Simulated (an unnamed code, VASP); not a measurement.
## P4C: VASP beside the unnamed code

```xyz
5
Lattice="-2.6114 2.6114 2.6114 2.6114 -2.6114 2.6114 2.6114 2.6114 -2.6114" Properties=species:S:1:pos:R:3 pbc="T T T"
P     1.5255   -1.5255    1.5255
P     1.0858    1.0858    1.0858
P     1.5255    1.5255   -1.5255
P    -1.5255    1.5255    1.5255
C     0.0000    0.0000    0.0000
```

Change from the starting cell: species swapped into the GeF4 type (I-43m, No. 217).

Alike in both runs: functional PBE; k mesh 6 × 6 × 6; occupations gaussian, width 0.1 eV; no spin polarisation.

The unnamed code relaxed the structure, and its values are those at the end. VASP's run is a single point on that final structure, the one shown.

|  | VASP | unnamed code |
| --- | --- | --- |
| version | VASP 6.6.1 | unnamed code |
| potentials or method | VASP PAW PBE potentials, release 64 (P, C) | scalar-relativistic, plane waves, PAW |
| plane-wave cutoff (eV) | 520 | 420 |
| valence electrons in the cell | 24 | 24 |

The unnamed code gave:

```
gap on the k mesh at the Fermi level (eV) : none
pressure (GPa)                            : -0.3
rms of the force components (eV/Å)        : 0.006
```

Question: What did VASP give for the same quantities?

Answer: gap on the k mesh at the Fermi level (eV): none; pressure (GPa): -0.6; rms of the force components (eV/Å): 0.010.

A gap of «none» marks a metal or a gap that the smearing closes. The functional is the same, so the differences come from potentials, cutoffs and numerics.

How long it took:

|  | VASP | unnamed code |
| --- | --- | --- |
| wall time | not given | 5 s |
| run on | 1 core | 1 thread |
| processor | Intel Xeon 8259CL | Intel Xeon at 2.7 GHz |
| launch command | `mpirun -np 1 vasp_std > vasp.out` | `dft run input.yaml --threads 1 --pin off --max-ram 2560MiB --backend cpu --events-out ev --progress --plain --runs-dir out` |

Each time is that of a single run on a shared host, so it is rough. The unnamed code's time covers its whole relaxation, of 2 steps. The unnamed code was a development build.
